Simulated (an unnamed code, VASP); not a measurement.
# One calculation of SnAs2, two programs

INCAR

```
PREC = Accurate ; ENCUT = 600
EDIFF = 1E-6 ; ISMEAR = 0
SIGMA = 0.1 ; LREAL = False
LASPH = True ; NELM = 60
ALGO = Normal ; ISIF = 3
LWAVE = False ; LCHARG = False
GGA = PE ; IBRION = 2
NSW = 90 ; EDIFFG = -0.04
```

The input KPOINTS:

```
Automatic mesh
0
Gamma
  6 6 6
```

The input POSCAR:

```
SnAs2
1.0
    2.5949696000      1.4982064000      3.3612656200
   -2.5949696000      1.4982064000      3.3612656200
    0.0000000000     -2.9964128000      3.3612656200
Sn As
1 2
Direct
    0.5000000000      0.5000000000      0.5000000000
    0.8640138400      0.8640138400      0.8640138400
    0.1359861600      0.1359861600      0.1359861600
```

Input for the unnamed code:

```yaml
crystal:
  lattice:
    - [2.5949696, 1.4982064, 3.36126562]
    - [-2.5949696, 1.4982064, 3.36126562]
    - [0.0, -2.9964128, 3.36126562]
  atoms:
    - { symbol: Sn, position: [0.5, 0.5, 0.5] }
    - { symbol: As, position: [0.86401384, 0.86401384, 0.86401384] }
    - { symbol: As, position: [0.13598616, 0.13598616, 0.13598616] }
basis:
  ecutwfc: 420
kpoints:
  mp_grid: { grid: [6, 6, 6] }
hamiltonian:
  xc: pbe
scf:
  occupations: { method: gaussian, width: 0.1 }
  lower_state_search: "off"
output:
  forces: true
  stress: true
  eigenvalues: true
relax:
  adjacent_minimum: "off"
  f_tol: 0.04
  max_steps: 70
  cell: { stress_tol: 0.4 }
```

Alike in both runs: task relaxation of cell and atoms; functional PBE; k mesh 6 × 6 × 6; occupations gaussian, width 0.1 eV; no spin polarisation.

|  | VASP | unnamed code |
| --- | --- | --- |
| version | VASP 6.6.1 | unnamed code |
| potentials or method | VASP PAW PBE potentials, release 64 (Sn_d, As) | scalar-relativistic, plane waves, PAW |
| plane-wave cutoff (eV) | 600 | 420 |
| valence electrons in the cell | 24 | 44 |

The unnamed code gave:

```
gap on the k mesh at the Fermi level, each at its own relaxed structure (eV)  : none
relaxed volume (Å³/atom)                                                      : 22.79
relaxed length of the cell vector where the two differ most in proportion (Å) : 4.163
```

Problem. Estimate VASP's values.

Solution. gap on the k mesh at the Fermi level, each at its own relaxed structure (eV): none; relaxed volume (Å³/atom): 22.65; relaxed length of the cell vector where the two differ most in proportion (Å): 4.156.

A gap of «none» marks a metal or a gap that the smearing closes. VASP's potentials hold 24 valence electrons a cell and the unnamed code's 44, so a difference there can come from the potentials and not from the codes.

Time and hardware:

- unnamed code: 44 s of wall time on 1 thread of an Arm Neoverse V1, started by `dft run input.yaml --threads 1 --pin off --max-ram 2560MiB --backend cpu --events-out ev --progress --plain --runs-dir out`.

Each run was timed once on a host shared with other jobs, which can slow it. The unnamed code's time covers its whole relaxation, of 10 steps. The unnamed code was a development build.
